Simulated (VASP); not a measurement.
Write the native input for VASP 6.6.1 that does the following.

- Task: dielectric tensor
- Functional: r2SCAN
- Potentials or basis: VASP PAW PBE potentials, release 64 (Mg, F)
- Cutoff: 580 eV
- k mesh: 4 × 4 × 8
- Occupations: gaussian, width 0.01 eV
- Spin: no spin polarisation
- Dipole correction: no
- Further INCAR settings: ALGO = Normal; EDIFF = 1e-08

The structure of MgF2 lies in POSCAR:

```
MgF2
1.0
    4.7606764744      0.0000000000      0.0000000000
    0.0000000000      4.7606764744      0.0000000000
    0.0000000000      0.0000000000      2.9954670586
Mg F
2 4
Direct
    0.0000000000      0.0000000000      0.0000000000
    0.5000000000      0.5000000000      0.5000000000
    0.3034110595      0.3034110595      0.0000000000
    0.1965889405      0.8034110595      0.5000000000
    0.8034110595      0.1965889405      0.5000000000
    0.6965889405      0.6965889405      0.0000000000
```

This cell differs from its parent crystal: epitaxial xy strain +3.0%.

These files were run (other wordings do the same):

INCAR

```
PREC = Accurate
ENCUT = 580
EDIFF = 1E-8
ISMEAR = 0
SIGMA = 0.01
LREAL = False
LASPH = True
NELM = 120
ALGO = Normal
ISIF = 2
LWAVE = False
LCHARG = False
METAGGA = R2SCAN
LMIXTAU = True
LCALCEPS = True
GGA_COMPAT = False
```

KPOINTS

```
regular mesh
0
Gamma
  4 4 8
```

Potentials or basis: VASP PAW PBE potentials, release 64 (Mg, F).

Run with:

```sh
$ cat potpaw_PBE.64/Mg/POTCAR potpaw_PBE.64/F/POTCAR > POTCAR
$ mpirun -np 1 vasp_std > vasp.out
```

It gave:

| Property | Result |
| --- | --- |
| Band gap on the k mesh | 7.80 eV |
| Electronic dielectric tensor (diagonal) | 1.89, 1.89, 1.91 |
| Born charges (mean of the diagonal) | Mg +2.00; F -1.00 e |

Caveat: the cell differs from its parent crystal (epitaxial xy strain +3.0%); the structure was generated, so it needn't be the stable form of MgF2.

Wall time 14 min on 1 thread of Intel(R) Xeon(R) 6975P-C (Granite Rapids), on a shared host, peak memory 0.48 GiB.
